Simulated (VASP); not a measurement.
# Be2S (Fm-3m) in VASP: relaxation of cell and atoms with PBE

Aim: the relaxation of cell and atoms of Be2S with PBE.

Everything below comes from runs of VASP 6.6.1. Logs are shortened: lines on timing, memory, paths and dates and some standing lists are left out, and cuts for length are marked.

**1. The cell of the first run**

Symmetry: Fm-3m, No. 225, cubic system. Conventional cell: a = 5.256 Å, b = 5.256 Å, c = 5.256 Å, α = 90.00°, β = 90.00°, γ = 90.00°. Be (site symmetry -43m) has 4 S at 2.28 Å and 6 Be at 2.63 Å within 3.0 Å. S (site symmetry m-3m) has 8 Be at 2.28 Å within 3.0 Å.

**2. Relaxation of cell and atoms, PBE**

Input file INCAR:

```
PREC     = Accurate       # precision mode
ENCUT    = 600            # plane-wave cutoff, eV
EDIFF    = 1E-7           # SCF threshold, eV
ISMEAR   = 0              # smearing method
SIGMA    = 0.2            # smearing width, eV
LREAL    = F              # projectors in reciprocal space
LASPH    = T              # aspherical terms in the spheres
NELM     = 120            # most SCF steps
ALGO     = Normal         # electronic algorithm
ISIF     = 3              # what is computed and relaxed
LWAVE    = F              # write WAVECAR
LCHARG   = F              # write CHGCAR
GGA      = PE             # functional
IBRION   = 2              # ionic algorithm
NSW      = 36             # ionic steps
EDIFFG   = -0.08          # ionic threshold
GGA_COMPAT= F            
NELMIN   = 4
```

Input file KPOINTS:

```
regular mesh
0
Gamma
  6 6 6
```

Input file POSCAR:

```
Be2S
1.0
    0.0000000000      2.6280000000      2.6280000000
    2.6280000000      0.0000000000      2.6280000000
    2.6280000000      2.6280000000      0.0000000000
Be S
2 1
Direct
    0.2500000000      0.2500000000      0.2500000000
    0.7500000000      0.7500000000      0.7500000000
    0.0000000000      0.0000000000      0.0000000000
```

Potentials or basis: VASP PAW PBE potentials, release 64 (Be, S).

Command:

```bash
$ cat potpaw_PBE.64/Be/POTCAR potpaw_PBE.64/S/POTCAR > POTCAR
$ mpirun -np 1 vasp_std > vasp.out
```

OUTCAR:

```text
PREC = Accurate
   ENCUT = 600
   EDIFF = 1E-7
   ISMEAR = 0
   LREAL = F
   LASPH = T
   NELM = 120
   ISIF = 3
   GGA = PE
   IBRION = 2
   NSW = 36
   EDIFFG = -0.08
   NELMIN = 4

 ion  position               nearest neighbor table
   1  0.250  0.250  0.250-   3 2.28   3 2.28   3 2.28   3 2.28
   2  0.750  0.750  0.750-   3 2.28   3 2.28   3 2.28   3 2.28
   3  0.000  0.000  0.000-   2 2.28   2 2.28   2 2.28   1 2.28   2 2.28   1 2.28   1 2.28   1 2.28

  LATTYP: Found a face centered cubic cell.
 ALAT       =     5.2560000000

  Lattice vectors:

 A1 = (   0.0000000000,   2.6280000000,   2.6280000000)
 A2 = (   2.6280000000,   0.0000000000,   2.6280000000)
 A3 = (   2.6280000000,   2.6280000000,   0.0000000000)

Analysis of symmetry for initial positions (statically):
=====================================================================
 Subroutine PRICEL returns:
 Original cell was already a primitive cell.

 Routine SETGRP: Setting up the symmetry group for a
 face centered cubic supercell.

 Subroutine GETGRP returns: Found 48 space group operations
 (whereof 48 operations were pure point group operations)
 out of a pool of 48 trial point group operations.

The static configuration has the point symmetry O_h .

Analysis of symmetry for dynamics (positions and initial velocities):
=====================================================================
 Subroutine PRICEL returns:
 Original cell was already a primitive cell.

 Routine SETGRP: Setting up the symmetry group for a
 face centered cubic supercell.

 Subroutine GETGRP returns: Found 48 space group operations
 (whereof 48 operations were pure point group operations)
 out of a pool of 48 trial point group operations.

The dynamic configuration has the point symmetry O_h .

 Subroutine INISYM returns: Found 48 space group operations
 (whereof 48 operations are pure point group operations),
 and found     1 'primitive' translations

----------------------------------------------------------------------------------------

                                     Primitive cell

  volume of cell :      36.3000

[... 144 lines left out ...]

 VOLUME and BASIS-vectors are now :
 -----------------------------------------------------------------------------
  energy-cutoff  :      600.00
  volume of cell :       36.30
      direct lattice vectors                 reciprocal lattice vectors
     0.000000000  2.628000000  2.628000000    -0.190258752  0.190258752  0.190258752
     2.628000000  0.000000000  2.628000000     0.190258752 -0.190258752  0.190258752
     2.628000000  2.628000000  0.000000000     0.190258752  0.190258752 -0.190258752

 POSITION                                       TOTAL-FORCE (eV/Angst)
 -----------------------------------------------------------------------------------
      1.31400      1.31400      1.31400        -0.000000     -0.000000     -0.000000
      3.94200      3.94200      3.94200         0.000000      0.000000      0.000000
      0.00000      0.00000      0.00000         0.000000      0.000000      0.000000
 -----------------------------------------------------------------------------------
    total drift:                                0.000000     -0.000000     -0.000000

  FREE ENERGIE OF THE ION-ELECTRON SYSTEM (eV)
  ---------------------------------------------------
  free  energy   TOTEN  =        -9.6006753999 eV

  energy  without entropy=       -9.5724370272  energy(sigma->0) =       -9.58655621

--------------------------------------- Ionic step        2  -------------------------------------------

 number of electron       9.9999999 magnetization

 Free energy of the ion-electron system (eV)
  ---------------------------------------------------
  ext. energy  EPLUGINS =         0.00000000
  ---------------------------------------------------
  free energy    TOTEN  =        -9.60497905 eV

  energy without entropy =       -9.57722220  energy(sigma->0) =       -9.59110062

 E-fermi :   7.6706     XC(G=0): -10.1365

 val. band max:        7.6076240966   @ k =   0.1667   0.0000   0.0000
 cond. band min:       7.8965769609   @ k =  -0.3333   0.5000   0.1667
 fundamental gap:      0.2889528643
 Fermi energy:         7.6706455644

 k-point     1 :       0.0000    0.0000    0.0000
  band No.  band energies     occupation
      1      -9.5100      2.00000
      2       2.8770      2.00000
      3       2.8770      2.00000
      4       2.8770      2.00000
      5       6.3089      2.00000
      6       7.0583      1.99999
      7       7.0583      1.99999
      8       7.0583      1.99999
      9      14.1746      0.00000
[... 169 lines left out ...]
 k-point    16 :      -0.3333    0.5000    0.1667
  band No.  band energies     occupation
      1      -8.0160      2.00000
      2      -1.1056      2.00000
      3      -0.2066      2.00000
      4       0.0194      2.00000
      5       7.2057      1.99899
      6       7.8966      0.11014
      7      11.0185      0.00000
      8      11.0940      0.00000
      9      14.2540      0.00000

------------------------ aborting loop because EDIFF is reached ----------------------------------------

  FORCE on cell =-STRESS in cart. coord.  units (eV):
  Direction    XX          YY          ZZ          XY          YZ          ZX
  --------------------------------------------------------------------------------------
  -------------------------------------------------------------------------------------
  Total        0.1651609      0.1651609      0.1651609      0.0000000     -0.0000000     -0.0000000
  in kB        7.1688279      7.1688279      7.1688279      0.0000000     -0.0000000     -0.0000000
  external PRESSURE =       7.1688279 kB  Pullay stress =       0.0000000 kB

 VOLUME and BASIS-vectors are now :
 -----------------------------------------------------------------------------
  energy-cutoff  :      600.00
  volume of cell :       36.91
      direct lattice vectors                 reciprocal lattice vectors
     0.000000000  2.642692184  2.642692184    -0.189200999  0.189200999  0.189200999
     2.642692184  0.000000000  2.642692184     0.189200999 -0.189200999  0.189200999
     2.642692184  2.642692184  0.000000000     0.189200999  0.189200999 -0.189200999

 POSITION                                       TOTAL-FORCE (eV/Angst)
 -----------------------------------------------------------------------------------
      1.32135      1.32135      1.32135         0.000000     -0.000000      0.000000
      3.96404      3.96404      3.96404        -0.000000      0.000000     -0.000000
      0.00000      0.00000      0.00000         0.000000      0.000000      0.000000
 -----------------------------------------------------------------------------------
    total drift:                                0.000000     -0.000000     -0.000000

  FREE ENERGIE OF THE ION-ELECTRON SYSTEM (eV)
  ---------------------------------------------------
  free  energy   TOTEN  =        -9.6049790538 eV

  energy  without entropy=       -9.5772221960  energy(sigma->0) =       -9.59110062

 reached required accuracy - stopping structural energy minimisation
```

CONTCAR:

```text
Be2S
   1.00000000000000
     0.0000000000000000    2.6426921839685629    2.6426921839685629
     2.6426921839685629    0.0000000000000000    2.6426921839685629
     2.6426921839685629    2.6426921839685629    0.0000000000000000
  Be              S
     2     1
Direct
     0.2500000000000000    0.2500000000000000    0.2500000000000000
     0.7500000000000000    0.7500000000000000    0.7500000000000000
     0.0000000000000000    0.0000000000000000    0.0000000000000000

  0.00000000E+00  0.00000000E+00  0.00000000E+00
  0.00000000E+00  0.00000000E+00  0.00000000E+00
  0.00000000E+00  0.00000000E+00  0.00000000E+00
```

It took 9.7 s on 1 thread of Intel Xeon 8481C, shared host; peak memory 0.16 GiB.

Results:

```yaml
Free_energy: -9.6050 eV
Relaxed_volume: 12.30 Å³/atom
Relaxed_cell: a = 3.737 Å, b = 3.737 Å, c = 3.737 Å, α = 60.00°, β = 60.00°, γ = 60.00°
Space_group_after_relaxing_to_0.1_Å: Fm-3m (No. 225)
Energy_gained_by_relaxing: 1.4 meV/atom
Ionic_steps: 2
Pressure_after_relaxing: 0.7 GPa
Band_gap_on_the_k_mesh: zero (bands 5 and 6 overlap by 1.61 eV)
```

Step by step:
```tsv
step	energy change (eV)	largest force (eV/Å)	pressure (GPa)	volume (Å³)
1	0.0000	0.0000	1.53	36.30
2	-0.0043	0.0000	0.72	36.91
```

Final structure:
```
CELL_PARAMETERS angstrom
0.00000 2.64269 2.64269
2.64269 0.00000 2.64269
2.64269 2.64269 0.00000
ATOMIC_POSITIONS crystal
Be 0.25000 0.25000 0.25000
Be 0.75000 0.75000 0.75000
S 0.00000 0.00000 0.00000
```

The gap in the log of VASP goes by the Fermi energy; the results here count the filled bands.